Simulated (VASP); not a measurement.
Write the native input for VASP 6.6.1 that does the following.

```
Task                   : single point
Functional             : r2SCAN
Potentials or basis    : VASP PAW PBE potentials, release 64 (Pt)
Cutoff                 : 550 eV
k mesh                 : 13 × 13 × 13
Occupations            : fermi-dirac, width 0.08 eV
Spin                   : collinear spin
Starting moments       : [0.6] μB
Dipole correction      : no
Further INCAR settings : ALGO = Normal; EDIFF = 1e-06; NBANDS = 15
```

The system is Pt.

```
CELL_PARAMETERS angstrom
-1.58422 1.58422 1.58422
1.58422 -1.58422 1.58422
1.58422 1.58422 -1.58422
ATOMIC_POSITIONS crystal
Pt 0.00000 0.00000 0.00000
```

This isn't the form of Pt at room conditions, which is fcc.

One way to write it, as run:

POSCAR

```
Pt
1.0
   -1.5842200000      1.5842200000      1.5842200000
    1.5842200000     -1.5842200000      1.5842200000
    1.5842200000      1.5842200000     -1.5842200000
Pt
1
Direct
    0.0000000000      0.0000000000      0.0000000000
```

INCAR.step1

```
SYSTEM = Pt
ALGO = Normal ; EDIFF = 1E-5
ENCUT = 550 ; GGA = PE
GGA_COMPAT = .False. ; ISMEAR = -1
ISPIN = 2 ; LASPH = .True.
LCHARG = .False. ; LMAXMIX = 4
LREAL = .False. ; LWAVE = .True.
MAGMOM = 0.6 ; NBANDS = 15
NELM = 200 ; PREC = Accurate
SIGMA = 0.08
```

INCAR.step2

```
SYSTEM = Pt
ALGO = Normal ; EDIFF = 1E-6
ENCUT = 550 ; GGA_COMPAT = .False.
ISIF = 2 ; ISMEAR = -1
ISPIN = 2 ; ISTART = 1
LASPH = .True. ; LCHARG = .False.
LMAXMIX = 4 ; LMIXTAU = .True.
LORBIT = 11 ; LREAL = .False.
LWAVE = .False. ; MAGMOM = 0.6
METAGGA = R2SCAN ; NBANDS = 15
NELM = 200 ; PREC = Accurate
SIGMA = 0.08
```

KPOINTS

```
k-points
0
Gamma
  13 13 13
  0 0 0
```

Potentials or basis: VASP PAW PBE potentials, release 64 (Pt).

Run with:

```sh
$ cat potpaw_PBE.64/Pt/POTCAR > POTCAR
$ cp INCAR.step1 INCAR
$ mpirun -np 1 vasp_std > vasp.out
$ cp INCAR.step2 INCAR
$ mpirun -np 1 vasp_std > vasp.out
```

Results of the run:

The pressure is -5.8 GPa. The band gap on the k mesh is zero (filled and empty bands overlap), the net moment is 0.00 μB per cell and the valence electrons inside the program's atomic spheres are Pt 9.19.

Caveat: the cell stands under tension; the PAW data sets were made with another functional, which shifts forces and pressure a little; spin-orbit coupling is left out, which moves the levels of the heavy elements.

Wall time 3.8 min on 1 thread of Intel Xeon 8481C, with other jobs on the host, peak memory 0.18 GiB.
